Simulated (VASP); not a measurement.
Input of a VASP 6.6.1 run:

File INCAR:

```
SYSTEM = O
PREC = Accurate ; ENCUT = 520
EDIFF = 1E-6 ; ISMEAR = -1
SIGMA = 0.01 ; LREAL = .FALSE.
LASPH = .TRUE. ; NELM = 150
ALGO = Normal ; ISIF = 2
LWAVE = .FALSE. ; LCHARG = .FALSE.
ISPIN = 2 ; MAGMOM = 1 1
LORBIT = 11 ; GGA = RP
NBANDS = 17
```

KPOINTS

```
Automatic mesh
0
G
  1 1 1
  0 0 0
```

File POSCAR:

```
O
1.0
   12.0000000000      0.0000000000      0.0000000000
    0.0000000000     12.3000000000      0.0000000000
    0.0000000000      0.0000000000     12.6000000000
O
2
Direct
    0.5000000000      0.5000000000      0.4514010062
    0.5000000000      0.5000000000      0.5485989938
```

Potentials or basis: VASP PAW PBE potentials, release 64 (O).

Run with:

```console
$ cat potpaw_PBE.64/O/POTCAR > POTCAR
$ mpirun -np 1 vasp_gam > vasp.out
```

Q: Predict the gap between the frontier levels.

A: 2.37 eV.

Q: Predict the site moments.

A: O +0.81 μB.

Q: Estimate the largest force.

A: 1.027 eV/Å.

Forces in eV/Å, atoms in the order of the input:
```
O    0.000  0.000 -1.027
O    0.000  0.000  1.027
```

Caveat: the standard files for N, O and F lose accuracy on very short bonds; the PAW data sets were made with another functional, which shifts forces and pressure a little.

Time and hardware: the RPBE single point behind this (2 atoms in its input) took 2.6 min of wall time on one MPI rank of AMD EPYC 9R45 (Zen 5). The host was shared with other jobs, which can slow a run.
